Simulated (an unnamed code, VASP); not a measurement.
Sr4Hf3O10 in VASP and in the unnamed code

```
Sr O Hf
1.0
     4.10635    0.00000    0.00000
     0.00000    4.10635    0.00000
     0.00000    0.00000   26.31905
Sr O Hf
4 10 3
Cartesian
  0.0000 0.0000 7.2861
  0.0000 0.0000 11.1679
  0.0000 0.0000 15.1511
  0.0000 0.0000 19.0329
  2.0532 2.0532 6.9879
  0.0000 2.0532 9.0588
  2.0532 0.0000 9.0588
  2.0532 2.0532 11.1069
  0.0000 2.0532 13.1595
  2.0532 0.0000 13.1595
  2.0532 2.0532 15.2122
  0.0000 2.0532 17.2603
  2.0532 0.0000 17.2603
  2.0532 2.0532 19.3312
  2.0532 2.0532 9.0026
  2.0532 2.0532 13.1595
  2.0532 2.0532 17.3164
```

Alike in both runs: functional PBEsol; k mesh 4 × 4 × 1; occupations gaussian, width 0.03 eV; no spin polarisation.

The unnamed code relaxed the structure, and its values are those at the end. VASP's run is a single point on that final structure, the one shown.

|  | VASP | unnamed code |
| --- | --- | --- |
| version | VASP 6.6.1 | unnamed code |
| potentials or method | VASP PAW PBE potentials, release 64 (Sr_sv, O, Hf_pv) | scalar-relativistic, plane waves, PAW |
| plane-wave cutoff (eV) | 520 | 420 |
| valence electrons in the cell | 130 | 178 |

|  | VASP | unnamed code | unnamed code less VASP |
| --- | --- | --- | --- |
| gap on the k mesh at the Fermi level (eV) | 3.52 | 3.46 | -0.060 |
| least direct gap on the mesh (eV) | 3.58 | 3.50 | -0.072 |
| rms of the force components (eV/Å) | 0.032 | 0.018 | -0.0140 |

VASP's potentials were made for PBE, not for PBEsol, and the unnamed code warns of the same on its side. VASP's potentials hold 130 valence electrons a cell and the unnamed code's 178, so a difference there can come from the potentials and not from the codes.

Neither program's run includes spin-orbit coupling.

How long it took:

- unnamed code: 7.2 s of wall time on 1 NVIDIA H100 GPU, with 2 threads of an AMD EPYC 7R13 (Zen 3).

Each run was timed once on a shared host, so it is rough. The unnamed code's time covers its whole relaxation, of 5 steps. The unnamed code was a development build.
